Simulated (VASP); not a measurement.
# In4TeS (P4/mmm) in VASP: single point with PBE

Aim: the single point of In4TeS with PBE.

Program: VASP 6.6.1. These are calculated values, not measurements. Logs are shortened: lines on timing, memory, paths and dates and some standing lists are left out, and cuts for length are marked.

## (1) The cell of the first run

The structure is tetragonal, space group P4/mmm (No. 123). The conventional cell has a = 3.759 Å, b = 3.759 Å, c = 11.893 Å, α = 90.00°, β = 90.00°, γ = 90.00°. In (site symmetry 4mm) has 4 Te at 3.27 Å and 9 In at 3.61 to 3.81 Å and 1 S at 4.04 Å within 4.3 Å. In (site symmetry 4mm) has 4 S at 3.10 Å and 9 In at 3.18 to 3.76 Å within 4.1 Å. Within 4.4 Å of Te (site symmetry 4/mmm) lie 10 In at 3.27 to 4.35 Å and 4 Te at 3.76 Å. S (site symmetry 4/mmm) has 10 In at 3.10 to 4.04 Å and 4 S at 3.76 Å within 4.1 Å.

## (2) Single point, PBE

Input file POSCAR:

```
In4TeS
1.0
    3.7593847935      0.0000000000      0.0000000000
    0.0000000000      3.7593847935      0.0000000000
    0.0000000000      0.0000000000     11.8925317103
In Te S
4 1 1
Direct
    0.5000000000      0.5000000000      0.1602895130
    0.0000000000      0.0000000000      0.6338767557
    0.0000000000      0.0000000000      0.3661232443
    0.5000000000      0.5000000000      0.8397104870
    0.0000000000      0.0000000000      0.0000000000
    0.5000000000      0.5000000000      0.5000000000
```

Input file INCAR.step1:

```
PREC = Accurate ; ENCUT = 520
EDIFF = 1E-6 ; ISMEAR = 0
SIGMA = 0.1 ; LREAL = False
LASPH = True ; NELM = 60
ALGO = Normal ; ISIF = 2
LWAVE = False ; LCHARG = True
GGA = PE ; NBANDS = 41
```

Input file KPOINTS.step1:

```
Automatic mesh
0
Gamma
  10 10 4
```

Input file INCAR.step2:

```
PREC = Accurate ; ENCUT = 520
EDIFF = 1E-6 ; ISMEAR = -5
SIGMA = 0.1 ; LREAL = False
LASPH = True ; NELM = 60
ALGO = Normal ; ISIF = 2
LWAVE = False ; LCHARG = False
GGA = PE ; LORBIT = 11
NEDOS = 2001 ; ICHARG = 11
```

Input file KPOINTS.step2:

```
Automatic mesh
0
Gamma
  15 15 6
```

Potentials or basis: VASP PAW PBE potentials, release 64 (In_d, Te, S).

On the command line:

```
> cat potpaw_PBE.64/In_d/POTCAR potpaw_PBE.64/Te/POTCAR potpaw_PBE.64/S/POTCAR > POTCAR
> cp INCAR.step1 INCAR
> cp KPOINTS.step1 KPOINTS
> mpirun -np 1 vasp_std > vasp.out
> cp INCAR.step2 INCAR
> cp KPOINTS.step2 KPOINTS
> mpirun -np 1 vasp_std > vasp.out
```

OUTCAR:

```text
PREC = Accurate
   ENCUT = 520
   EDIFF = 1E-6
   ISMEAR = -5
   LREAL = False
   LASPH = True
   NELM = 60
   ISIF = 2
   GGA = PE
   LORBIT = 11
   ICHARG = 11

 ion  position               nearest neighbor table
   1  0.500  0.500  0.160-   5 3.27   5 3.27   5 3.27   5 3.27   3 3.61   3 3.61   3 3.61   3 3.61
                             4 3.81
   2  0.000  0.000  0.634-   6 3.10   6 3.10   6 3.10   6 3.10   3 3.18   4 3.61   4 3.61   4 3.61
                             4 3.61
   3  0.000  0.000  0.366-   6 3.10   6 3.10   6 3.10   6 3.10   2 3.18   1 3.61   1 3.61   1 3.61
                             1 3.61
   4  0.500  0.500  0.840-   5 3.27   5 3.27   5 3.27   5 3.27   2 3.61   2 3.61   2 3.61   2 3.61
                             1 3.81
   5  0.000  0.000  0.000-   1 3.27   4 3.27   1 3.27   4 3.27   1 3.27   4 3.27   1 3.27   4 3.27

   6  0.500  0.500  0.500-   2 3.10   3 3.10   2 3.10   3 3.10   2 3.10   3 3.10   2 3.10   3 3.10

  LATTYP: Found a simple tetragonal cell.
 ALAT       =     3.7593847935
 C/A-ratio  =     3.1634249654

  Lattice vectors:

 A1 = (   3.7593847935,   0.0000000000,   0.0000000000)
 A2 = (   0.0000000000,   3.7593847935,   0.0000000000)
 A3 = (   0.0000000000,   0.0000000000,  11.8925317103)

Analysis of symmetry for initial positions (statically):
=====================================================================
 Subroutine PRICEL returns:
 Original cell was already a primitive cell.

 Routine SETGRP: Setting up the symmetry group for a
 simple tetragonal supercell.

 Subroutine GETGRP returns: Found 16 space group operations
 (whereof 16 operations were pure point group operations)
 out of a pool of 16 trial point group operations.

The static configuration has the point symmetry D_4h.

Analysis of symmetry for dynamics (positions and initial velocities):
=====================================================================
 Subroutine PRICEL returns:
 Original cell was already a primitive cell.

 Routine SETGRP: Setting up the symmetry group for a
 simple tetragonal supercell.

 Subroutine GETGRP returns: Found 16 space group operations
 (whereof 16 operations were pure point group operations)
 out of a pool of 16 trial point group operations.

The dynamic configuration has the point symmetry D_4h.

 Subroutine INISYM returns: Found 16 space group operations
 (whereof 16 operations are pure point group operations),
 and found     1 'primitive' translations

----------------------------------------------------------------------------------------

                                     Primitive cell

[... 116 lines left out ...]
   EFERMI_NEDOS =   21; number of points for ismear=-14 and -15
   IALGO  =     38    algorithm
   IMIX   =      4    mixing-type and parameters
     AMIX     =   0.40;   BMIX     =  1.00
     AMIX_MAG =   1.60;   BMIX_MAG =  1.00
  volume/ion in A,a.u.               =      28.01       189.04
  Fermi-wavevector in a.u.,A,eV,Ry     =   1.186585  2.242321 19.156786  1.407984
  Thomas-Fermi vector in A             =   2.322755
   LORBIT       =     11    0 simple, 1 ext, 2 COOP (PROOUT), +10 PAW based schemes
   GGA     = PE    functional components
   LHFCALC =     F    Hartree Fock is set to
   AEXX    =    0.0000 exact exchange contribution
   IVDW    =     0    specifies the selected vdW correction
   LEPSILON=     F    determine dielectric tensor
   LRPA    =     F    only Hartree local field effects (RPA)
 non-spin polarized calculation
 Fermi weights with tetrahedron method with Bloechl corrections
  energy-cutoff  :      520.00
  volume of cell :      168.08
 maximum number of plane-waves:      4558
 NGX is ok and might be reduce to    28

 number of electron      64.0000014 magnetization

 Free energy of the ion-electron system (eV)
  ---------------------------------------------------
  ext. energy  EPLUGINS =         0.00000000
  ---------------------------------------------------
  free energy    TOTEN  =       -18.26700827 eV

  energy without entropy =      -18.26700827  energy(sigma->0) =      -18.26700827

 E-fermi :   6.1637     XC(G=0):  -9.6741

 val. band max:        6.2104138558   @ k =   0.1333   0.1333   0.5000
 cond. band min:       6.0409192471   @ k =   0.0000   0.0000   0.3333
 fundamental gap:     -0.1694946087
 Fermi energy:         6.1637454882

 k-point     1 :       0.0000    0.0000    0.0000
  band No.  band energies     occupation
      1      -8.3697      2.00000
      2      -8.3311      2.00000
      3      -8.3247      2.00000
      4      -8.2716      2.00000
      5      -8.2716      2.00000
      6      -8.2673      2.00000
[... 973 lines left out ...]
     37       9.1774      0.00000
     38      10.0696      0.00000

 [... further k-points ...]

------------------------ aborting loop because EDIFF is reached ----------------------------------------

  FORCE on cell =-STRESS in cart. coord.  units (eV):
  Direction    XX          YY          ZZ          XY          YZ          ZX
  --------------------------------------------------------------------------------------
  -------------------------------------------------------------------------------------
  Total       -0.3444126     -0.3444126      0.0220609      0.0000000      0.0000000      0.0000000
  in kB       -3.2830816     -3.2830816      0.2102931      0.0000000      0.0000000      0.0000000
  external PRESSURE =      -2.1186233 kB  Pullay stress =       0.0000000 kB

 VOLUME and BASIS-vectors are now :
 -----------------------------------------------------------------------------
  energy-cutoff  :      520.00
  volume of cell :      168.08
      direct lattice vectors                 reciprocal lattice vectors
     3.759384794  0.000000000  0.000000000     0.266000970  0.000000000  0.000000000
     0.000000000  3.759384794  0.000000000     0.000000000  0.266000970  0.000000000
     0.000000000  0.000000000 11.892531710     0.000000000  0.000000000  0.084086385

 POSITION                                       TOTAL-FORCE (eV/Angst)
 -----------------------------------------------------------------------------------
      1.87969      1.87969      1.90625         0.000000      0.000000     -0.009978
      0.00000      0.00000      7.53840        -0.000000     -0.000000      0.017236
      0.00000      0.00000      4.35413        -0.000000      0.000000     -0.017236
      1.87969      1.87969      9.98628         0.000000      0.000000      0.009978
      0.00000      0.00000      0.00000        -0.000000      0.000000      0.000000
      1.87969      1.87969      5.94627        -0.000000      0.000000      0.000000
 -----------------------------------------------------------------------------------
    total drift:                               -0.000000      0.000000      0.000000

  FREE ENERGIE OF THE ION-ELECTRON SYSTEM (eV)
  ---------------------------------------------------
  free  energy   TOTEN  =       -18.2670082664 eV

  energy  without entropy=      -18.2670082664  energy(sigma->0) =      -18.26700827

 total charge

# of ion       s       p       d       tot
------------------------------------------
    1        1.066   0.346   9.852  11.264
    2        1.067   0.307   9.855  11.229
    3        1.067   0.307   9.855  11.229
    4        1.066   0.346   9.852  11.264
    5        1.399   1.947   0.032   3.378
    6        1.367   2.270   0.000   3.637
--------------------------------------------------
tot          7.031   5.522  39.447  52.000
```

It took 16 min on 1 thread of Intel Xeon 8259CL, shared host; peak memory 0.81 GiB.

What came out:

```yaml
Valence_electrons_inside_the_program's_atomic_spheres: In 11.26, 11.23 (each value once); Te 3.38; S 3.64
```

Levels at points of the mesh, in eV from the Fermi level:
```tsv
k point	band 30	band 31	band 32	band 33	band 34	band 35
(0.00, 0.00, 0.00)	-0.75	-0.75	0.24	1.24	3.55	3.55
(0.00, 0.00, 0.50)	-0.76	-0.76	-0.24	2.22	2.34	3.88
```

Caveat: spin-orbit coupling is left out, which moves the levels of the heavy elements.
